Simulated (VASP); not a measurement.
# ScAlN2 (P4/mmm) in VASP: a series of runs

ScAlN2 is run at these levels: PBE; tasks: single point.

All numbers are computed with VASP 6.6.1; they aren't measurements. Logs are shortened: lines on timing, memory, paths and dates and some standing lists are left out, and cuts for length are marked.

### Step 1. The cell of the first run

It takes space group P4/mmm (No. 123, tetragonal). Conventional cell: a = 2.997 Å, b = 2.997 Å, c = 4.257 Å, α = 90.00°, β = 90.00°, γ = 90.00°. Sc (site symmetry 4/mmm) has 6 N at 2.12 to 2.13 Å within 2.8 Å. N (site symmetry 4/mmm) has 4 Al at 2.12 Å and 2 Sc at 2.13 Å within 2.8 Å. Within 2.8 Å of N (site symmetry 4/mmm) lie 4 Sc at 2.12 Å and 2 Al at 2.13 Å. Al (site symmetry 4/mmm) has 6 N at 2.12 to 2.13 Å within 2.8 Å.

### Step 2. Single point, PBE (volume changed by -6%)

The input, INCAR:

```
  ALGO = Normal
  EDIFF = 1E-6
  ENCUT = 520
  GGA = PE
  ISIF = 2
  ISMEAR = 0
  LASPH = True
  LCHARG = False
  LREAL = False
  LWAVE = False
  NBANDS = 20
  NELM = 100
  PREC = Accurate
  SIGMA = 0.01
```

The input, KPOINTS:

```
k-points
0
Gamma
  8 8 6
```

The input, POSCAR:

```
ScAlN2
1.0
    2.9973542250      0.0000000000      0.0000000000
    0.0000000000      2.9973542250      0.0000000000
    0.0000000000      0.0000000000      4.2569793073
Sc N Al
1 2 1
Direct
    0.0000000000      0.0000000000      0.0000000000
    0.0000000000      0.0000000000      0.5000000000
    0.5000000000      0.5000000000      0.0000000000
    0.5000000000      0.5000000000      0.5000000000
```

Potentials or basis: VASP PAW PBE potentials, release 64 (Sc_sv, N, Al).

Started as:

```console
cat potpaw_PBE.64/Sc_sv/POTCAR potpaw_PBE.64/N/POTCAR potpaw_PBE.64/Al/POTCAR > POTCAR
mpirun -np 1 vasp_std > vasp.out
```

OUTCAR:

```text
EDIFF = 1E-6
   ENCUT = 520
   GGA = PE
   ISIF = 2
   ISMEAR = 0
   LASPH = True
   LREAL = False
   NELM = 100
   PREC = Accurate

 ion  position               nearest neighbor table
   1  0.000  0.000  0.000-   3 2.12   3 2.12   3 2.12   3 2.12   2 2.13   2 2.13   4 3.00   4 3.00
                             4 3.00   4 3.00   4 3.00   4 3.00   4 3.00   4 3.00
   2  0.000  0.000  0.500-   4 2.12   4 2.12   4 2.12   4 2.12   1 2.13   1 2.13
   3  0.500  0.500  0.000-   1 2.12   1 2.12   1 2.12   1 2.12   4 2.13   4 2.13
   4  0.500  0.500  0.500-   2 2.12   2 2.12   2 2.12   2 2.12   3 2.13   3 2.13   1 3.00   1 3.00
                             1 3.00   1 3.00   1 3.00   1 3.00   1 3.00   1 3.00

  LATTYP: Found a simple tetragonal cell.
 ALAT       =     2.9973542250
 C/A-ratio  =     1.4202456526

  Lattice vectors:

 A1 = (   2.9973542250,   0.0000000000,   0.0000000000)
 A2 = (   0.0000000000,   2.9973542250,   0.0000000000)
 A3 = (   0.0000000000,   0.0000000000,   4.2569793073)

Analysis of symmetry for initial positions (statically):
=====================================================================
 Subroutine PRICEL returns:
 Original cell was already a primitive cell.

 Routine SETGRP: Setting up the symmetry group for a
 simple tetragonal supercell.

 Subroutine GETGRP returns: Found 16 space group operations
 (whereof 16 operations were pure point group operations)
 out of a pool of 16 trial point group operations.

The static configuration has the point symmetry D_4h.

Analysis of symmetry for dynamics (positions and initial velocities):
=====================================================================
 Subroutine PRICEL returns:
 Original cell was already a primitive cell.

 Routine SETGRP: Setting up the symmetry group for a
 simple tetragonal supercell.

 Subroutine GETGRP returns: Found 16 space group operations
 (whereof 16 operations were pure point group operations)
 out of a pool of 16 trial point group operations.

The dynamic configuration has the point symmetry D_4h.

 Subroutine INISYM returns: Found 16 space group operations
 (whereof 16 operations are pure point group operations),
 and found     1 'primitive' translations

----------------------------------------------------------------------------------------

                                     Primitive cell

  volume of cell :      38.2453

  direct lattice vectors                    reciprocal lattice vectors
     2.997354225  0.000000000  0.000000000     0.333627568  0.000000000  0.000000000
     0.000000000  2.997354225  0.000000000     0.000000000  0.333627568  0.000000000
     0.000000000  0.000000000  4.256979307     0.000000000  0.000000000  0.234908354

  length of vectors
     2.997354225  2.997354225  4.256979307     0.333627568  0.333627568  0.234908354

  position of ions in fractional coordinates (direct lattice)
     0.000000000  0.000000000  0.000000000
     0.000000000  0.000000000  0.500000000
     0.500000000  0.500000000  0.000000000
     0.500000000  0.500000000  0.500000000

  ion indices of the primitive-cell ions
   primitive index   ion index
                 1           1
                 2           2
                 3           3
                 4           4

----------------------------------------------------------------------------------------

 KPOINTS: k-points

Automatic generation of k-mesh.
 Grid dimensions read from file:
 generate k-points for:    8    8    6

 Generating k-lattice:

  Cartesian coordinates                     Fractional coordinates (reciprocal lattice)
     0.041703446  0.000000000  0.000000000     0.125000000  0.000000000  0.000000000
     0.000000000  0.041703446  0.000000000     0.000000000  0.125000000  0.000000000
     0.000000000  0.000000000  0.039151392     0.000000000  0.000000000  0.166666667

  Length of vectors
     0.041703446  0.041703446  0.039151392

  Shift w.r.t. Gamma in fractional coordinates (k-lattice)
     0.000000000  0.000000000  0.000000000

 Subroutine IBZKPT returns following result:
 ===========================================

 Found     60 irreducible k-points:

 Following reciprocal coordinates:
            Coordinates               Weight
  0.000000  0.000000  0.000000      1.000000
  0.125000  0.000000  0.000000      4.000000
  0.250000  0.000000  0.000000      4.000000
  0.375000  0.000000  0.000000      4.000000
  0.500000  0.000000  0.000000      2.000000
  0.125000  0.125000  0.000000      4.000000
[... 16 lines left out ...]
  0.375000  0.125000  0.166667     16.000000
  0.500000  0.125000  0.166667      8.000000
 [... further k-points ...]
   k-points           NKPTS =     60   k-points in BZ     NKDIM =     60   number of bands    NBANDS=     20
   number of dos      NEDOS =    301   number of ions     NIONS =      4
   total plane-waves  NPLWV =  18432
   dimension x,y,z NGX =    24 NGY =   24 NGZ =   32
   dimension x,y,z NGXF=    48 NGYF=   48 NGZF=   64
   ions per type =               1   2   1
   NGX,Y,Z   is equivalent  to a cutoff of  13.31, 13.31, 12.50 a.u.
   NGXF,Y,Z  is equivalent  to a cutoff of  26.62, 26.62, 24.99 a.u.
 SYSTEM =  unknown system
   PREC   = accura    normal or accurate (medium, high low for compatibility)
   ISTART =      0    job   : 0-new  1-cont  2-samecut
   ICHARG =      2    charge: 1-file 2-atom 10-const
   ISPIN  =      1    spin polarized calculation?
   LNONCOLLINEAR =      F non collinear calculations
   LSORBIT =      F    spin-orbit coupling
   LASPH  =      T    aspherical Exc in radial PAW
   ENCUT  =  520.0 eV  38.22 Ry    6.18 a.u.   5.57  5.57  7.92*2*pi/ulx,y,z
   NELM   =    100;   NELMIN=  2; NELMDL= -5     # of ELM steps
   EDIFF  = 0.1E-05   stopping-criterion for ELM
   LREAL  =      F    real-space projection
   EDIFFG = 0.1E-04   stopping-criterion for IOM
   NSW    =      0    number of steps for IOM
   IBRION =     -1    ionic relax: 0-MD 1-quasi-New 2-CG
   NFREE  =      0    steps in history (QN), initial steepest desc. (CG)
   ISIF   =      2    stress and relaxation
   ISYM   =      2    0-nonsym 1-usesym 2-fastsym
   POTIM  = 0.5000    time-step for ionic-motion
   TEBEG  =    0.0;   TEEND  =   0.0 temperature during run
   PSTRESS=    0.0 pullay stress
   NELECT =      24.0000    total number of electrons
   NUPDOWN=      -1.0000    fix difference up-down
   EMIN   =  10.00;   EMAX   =-10.00  energy-range for DOS
   EFERMI =   0.00;   METHOD = LEGACY
   ISMEAR =     0;   SIGMA  =   0.01  broadening in eV -4-tet -1-fermi 0-gaus
   EFERMI_NEDOS =   21; number of points for ismear=-14 and -15
   IALGO  =     38    algorithm
   IMIX   =      4    mixing-type and parameters
     AMIX     =   0.40;   BMIX     =  1.00
     AMIX_MAG =   1.60;   BMIX_MAG =  1.00
  volume/ion in A,a.u.               =       9.56        64.52
  Fermi-wavevector in a.u.,A,eV,Ry     =   1.401585  2.648611 26.727825  1.964440
  Thomas-Fermi vector in A             =   2.524431
   LORBIT       =      0    0 simple, 1 ext, 2 COOP (PROOUT), +10 PAW based schemes
   GGA     = PE    functional components
   LHFCALC =     F    Hartree Fock is set to
   AEXX    =    0.0000 exact exchange contribution
   IVDW    =     0    specifies the selected vdW correction
   LEPSILON=     F    determine dielectric tensor
   LRPA    =     F    only Hartree local field effects (RPA)
 non-spin polarized calculation
 Gauss-broadening in eV      SIGMA  =   0.01
  energy-cutoff  :      520.00
  volume of cell :       38.25
 maximum number of plane-waves:      1055
 NGX is ok and might be reduce to    24
   NGX = 11   NGY = 11   NGZ = 15

 number of electron      24.0000004 magnetization

 Free energy of the ion-electron system (eV)
  ---------------------------------------------------
  ext. energy  EPLUGINS =         0.00000000
  ---------------------------------------------------
  free energy    TOTEN  =       -32.05832935 eV

  energy without entropy =      -32.05832935  energy(sigma->0) =      -32.05832935

 E-fermi :   8.1125     XC(G=0): -12.2305

 val. band max:        8.0120562081   @ k =   0.0000   0.0000   0.0000
 cond. band min:       8.5946669796   @ k =   0.0000   0.0000   0.0000
 fundamental gap:      0.5826107714
 Fermi energy:         8.1124894379

 k-point     1 :       0.0000    0.0000    0.0000
  band No.  band energies     occupation
      1     -39.5820      2.00000
      2     -18.4325      2.00000
      3     -18.0803      2.00000
      4     -18.0803      2.00000
      5      -7.9786      2.00000
      6      -5.4676      2.00000
[... 12 lines left out ...]
     19      15.9549      0.00000
     20      18.8123      0.00000

 k-point     2 :       0.1250    0.0000    0.0000
  band No.  band energies     occupation
      1     -39.5717      2.00000
      2     -18.4208      2.00000
      3     -18.1957      2.00000
      4     -18.0659      2.00000
      5      -7.7751      2.00000
      6      -5.3408      2.00000
[... 12 lines left out ...]
     19      16.4712      0.00000
     20      19.2666      0.00000

 k-point     3 :       0.2500    0.0000    0.0000
  band No.  band energies     occupation
      1     -39.5466      2.00000
      2     -18.4633      2.00000
      3     -18.3926      2.00000
      4     -18.0308      2.00000
      5      -7.2316      2.00000
      6      -5.0577      2.00000
[... 12 lines left out ...]
     19      17.2895      0.00000
     20      19.1251      0.00000

 k-point     4 :       0.3750    0.0000    0.0000
  band No.  band energies     occupation
      1     -39.5213      2.00000
      2     -18.7168      2.00000
      3     -18.3642      2.00000
      4     -17.9953      2.00000
      5      -6.5434      2.00000
      6      -4.8756      2.00000
[... 12 lines left out ...]
     19      17.0707      0.00000
     20      18.0852      0.00000

 k-point     5 :       0.5000    0.0000    0.0000
  band No.  band energies     occupation
      1     -39.5108      2.00000
      2     -18.8181      2.00000
      3     -18.3523      2.00000
      4     -17.9805      2.00000
      5      -6.1537      2.00000
      6      -4.8964      2.00000
[... 12 lines left out ...]
     19      17.6215      0.00000
     20      17.7448      0.00000

 k-point     6 :       0.1250    0.1250    0.0000
  band No.  band energies     occupation
      1     -39.5614      2.00000
      2     -18.4095      2.00000
      3     -18.2001      2.00000
      4     -18.1557      2.00000
      5      -7.5860      2.00000
      6      -5.2428      2.00000
[... 12 lines left out ...]
     19      16.9331      0.00000
     20      19.4336      0.00000

 k-point     7 :       0.2500    0.1250    0.0000
  band No.  band energies     occupation
      1     -39.5366      2.00000
      2     -18.4413      2.00000
      3     -18.3821      2.00000
      4     -18.1316      2.00000
      5      -7.0777      2.00000
      6      -5.0408      2.00000
[... 12 lines left out ...]
     19      17.4101      0.00000
     20      18.5754      0.00000
[... 277 lines left out ...]
 k-point    20 :       0.5000    0.0000    0.1667
  band No.  band energies     occupation
      1     -39.5105      2.00000
      2     -18.8158      2.00000
      3     -18.3726      2.00000
      4     -17.9799      2.00000
      5      -5.9925      2.00000
      6      -4.8393      2.00000
[... 12 lines left out ...]
     19      17.7361      0.00000
     20      17.9299      0.00000

 k-point    21 :       0.1250    0.1250    0.1667
  band No.  band energies     occupation
      1     -39.5610      2.00000
      2     -18.4338      2.00000
      3     -18.1989      2.00000
      4     -18.1550      2.00000
      5      -7.3893      2.00000
      6      -5.3257      2.00000
[... 12 lines left out ...]
     19      16.6401      0.00000
     20      18.6576      0.00000

 k-point    22 :       0.2500    0.1250    0.1667
  band No.  band energies     occupation
      1     -39.5362      2.00000
      2     -18.4401      2.00000
      3     -18.4041      2.00000
      4     -18.1308      2.00000
      5      -6.8931      2.00000
      6      -5.0845      2.00000
[... 12 lines left out ...]
     19      16.9233      0.00000
     20      18.2835      0.00000

 k-point    23 :       0.3750    0.1250    0.1667
  band No.  band energies     occupation
      1     -39.5113      2.00000
      2     -18.6846      2.00000
      3     -18.3750      2.00000
      4     -18.0895      2.00000
      5      -6.2554      2.00000
      6      -4.9430      2.00000
[... 12 lines left out ...]
     19      16.6972      0.00000
     20      18.2725      0.00000

 k-point    24 :       0.5000    0.1250    0.1667
  band No.  band energies     occupation
      1     -39.5009      2.00000
      2     -18.7829      2.00000
      3     -18.3627      2.00000
      4     -18.0721      2.00000
      5      -5.8800      2.00000
      6      -4.9833      2.00000
[... 12 lines left out ...]
     19      17.0150      0.00000
     20      18.0968      0.00000

 [... further k-points ...]
[... 5 lines left out ...]
  --------------------------------------------------------------------------------------
  -------------------------------------------------------------------------------------
  Total        3.8048411      3.8048411      3.7497401      0.0000000     -0.0000000     -0.0000000
  in kB      159.3930661    159.3930661    157.0847674      0.0000000     -0.0000000     -0.0000000
  external PRESSURE =     158.6236332 kB  Pullay stress =       0.0000000 kB

 VOLUME and BASIS-vectors are now :
 -----------------------------------------------------------------------------
  energy-cutoff  :      520.00
  volume of cell :       38.25
      direct lattice vectors                 reciprocal lattice vectors
     2.997354225  0.000000000  0.000000000     0.333627568  0.000000000  0.000000000
     0.000000000  2.997354225  0.000000000     0.000000000  0.333627568  0.000000000
     0.000000000  0.000000000  4.256979307     0.000000000  0.000000000  0.234908354

 POSITION                                       TOTAL-FORCE (eV/Angst)
 -----------------------------------------------------------------------------------
      0.00000      0.00000      0.00000         0.000000      0.000000      0.000000
      0.00000      0.00000      2.12849         0.000000      0.000000      0.000000
      1.49868      1.49868      0.00000         0.000000      0.000000      0.000000
      1.49868      1.49868      2.12849         0.000000      0.000000      0.000000
 -----------------------------------------------------------------------------------
    total drift:                                0.000000     -0.000000     -0.000000

  FREE ENERGIE OF THE ION-ELECTRON SYSTEM (eV)
  ---------------------------------------------------
  free  energy   TOTEN  =       -32.0583293515 eV

  energy  without entropy=      -32.0583293515  energy(sigma->0) =      -32.05832935
```

It took 14 s on 1 thread of Intel Xeon 6975P-C (Granite Rapids), shared host; peak memory 0.18 GiB.

What came out:

| Quantity | Value |
| --- | --- |
| Free energy | -32.0583 eV |
| Pressure | 15.9 GPa |
| Band gap on the k mesh | 0.58 eV, direct |

 A k mesh can miss the band edges.

(Continued in part 2 of 2.)
